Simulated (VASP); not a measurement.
Input of a VASP 6.6.1 run:

The input INCAR:

```
PREC = Accurate ; ENCUT = 700
EDIFF = 1E-6 ; ISMEAR = 0
SIGMA = 0.1 ; LREAL = False
LASPH = True ; NELM = 120
ALGO = Normal ; ISIF = 2
LWAVE = False ; LCHARG = False
GGA = PE ; NBANDS = 19
GGA_COMPAT = False
```

Contents of KPOINTS:

```
Automatic mesh
0
Gamma
  20 20 18
```

File POSCAR:

```
NiO
1.0
    2.6878338147      0.0000000000      0.0000000000
    0.0000000000      2.6878338147      0.0000000000
    0.0000000000      0.0000000000      3.2395908856
Ni O
1 1
Direct
    0.0000000000      0.0000000000      0.5000000000
    0.5000000000      0.5000000000      0.5000000000
```

Potentials or basis: VASP PAW PBE potentials, release 64 (Ni_sv_GW, O).

Command:

```console
$ cat potpaw_PBE.64/Ni_sv_GW/POTCAR potpaw_PBE.64/O/POTCAR > POTCAR
$ mpirun -np 1 vasp_std > vasp.out
```

Task: Predict the band gap on the k mesh.

Result: Zero (bands 12 and 13 overlap by 1.43 eV).

Task: Estimate the pressure.

Result: -0.3 GPa.

Stress tensor (GPa, compression positive):
```
-0.14  0.00  0.00
 0.00 -0.14  0.00
 0.00  0.00 -0.49
```

Caveat: the run has no spin polarisation; semilocal functionals often make such compounds metallic where correlation or magnetic order opens a gap, which also shifts bond lengths. With open d or f shells a metallic result of PBE can be an artefact of self-interaction; +U or a hybrid may open a gap.

The PBE single point behind this (2 atoms in its input) took 8.5 min of wall time on one MPI rank of AMD EPYC 7R43 (Zen 3). The host was shared with other jobs, which can slow a run.
